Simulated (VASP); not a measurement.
A run of VASP 6.6.1:

File INCAR:

```
PREC = Accurate
ENCUT = 400
EDIFF = 1E-6
ISMEAR = -1
SIGMA = 0.01
LREAL = Auto
LASPH = T
NELM = 200
ALGO = Normal
ISIF = 2
LWAVE = F
LCHARG = F
ISPIN = 2
MAGMOM = 0 0 0.1 0.02 0.02 0 0 0.02 0 0 0 0 0 0 0.01 0.02 0.02 0.03 0.01 0.04 0 0.01 0.03 0.03 0.01 0 0.02 0.01 0.03 0.03 0.02
LORBIT = 11
NUPDOWN = 1.0
GGA = PE
NBANDS = 166
GGA_COMPAT = F
```

KPOINTS

```
Automatic mesh
0
Gamma
  1 1 1
  0.25 0.25 0.25
```

Contents of POSCAR:

```
InGa15As15
1.0
   -5.6649742000      5.6649742000     -5.6649742000
    5.6649742000      5.6649742000      5.6649742000
    5.6649742000     -5.6649742000     -5.6649742000
Ga In As
15 1 15
Direct
    0.0040058435      0.0023383160      0.0208926812
    0.0041363825      0.2292790671      0.7333804804
   -0.0061641057      0.4654308929      0.4997705903
   -0.0144311337      0.7567242760      0.2673734154
    0.2189837864     -0.0105669502      0.7335041349
    0.2495171117      0.5089092904      0.2472876222
    0.2645602517      0.7594123730      0.0042452974
    0.4864006265      0.0303536246      0.5003397015
    0.5067049555      0.2487302590      0.2327262144
    0.4837069690      0.4819699797     -0.0201628456
    0.5025007881      0.7617744314      0.7534206422
    0.7719254926     -0.0021007157      0.2681492353
    0.7607258829      0.2556291430     -0.0036164331
    0.7746401563      0.5164727846      0.7679419793
    0.7326259315      0.7435317181      0.5001840962
    0.3350819321      0.2226598843      0.5003277861
   -0.0208704393     -0.0177911666      0.7624401890
    0.0022192511      0.5047962090      0.2610088674
    0.0231855425      0.7630223629      0.0298228190
    0.0720237172      0.0551829521      0.5003093394
    0.2636335043      0.2604483177      0.2382761072
    0.2419587365      0.4939684456     -0.0161745662
    0.2411920075      0.7434341890      0.7393788307
    0.5201777441      0.0093275800      0.2552558845
    0.4938478802      0.2337055657     -0.0289110761
    0.5259575586      0.5224761659      0.7623898799
    0.4900817554      0.7714019245      0.5004438502
    0.7583145745      0.0105606836      0.0167353807
    0.7653076337      0.2543065421      0.7452612935
    0.7507911510      0.4975719925      0.5002384653
    0.7169621355      0.7209743338      0.2382302112
```

Potentials or basis: VASP PAW PBE potentials, release 64 (Ga_d, In_d, As).

The run is started by

```sh
$ cat potpaw_PBE.64/Ga_d/POTCAR potpaw_PBE.64/In_d/POTCAR potpaw_PBE.64/As/POTCAR > POTCAR
$ mpirun -np 1 vasp_std > vasp.out
```

Hardware: 1 thread of Intel Xeon 8259CL (shared host).

Q: How long does it take, and how much memory?

A: Run time: 15 min on 1 thread of Intel Xeon 8259CL (shared host), peak memory 0.8 GiB. Counts: scf iterations 17, k points 1.
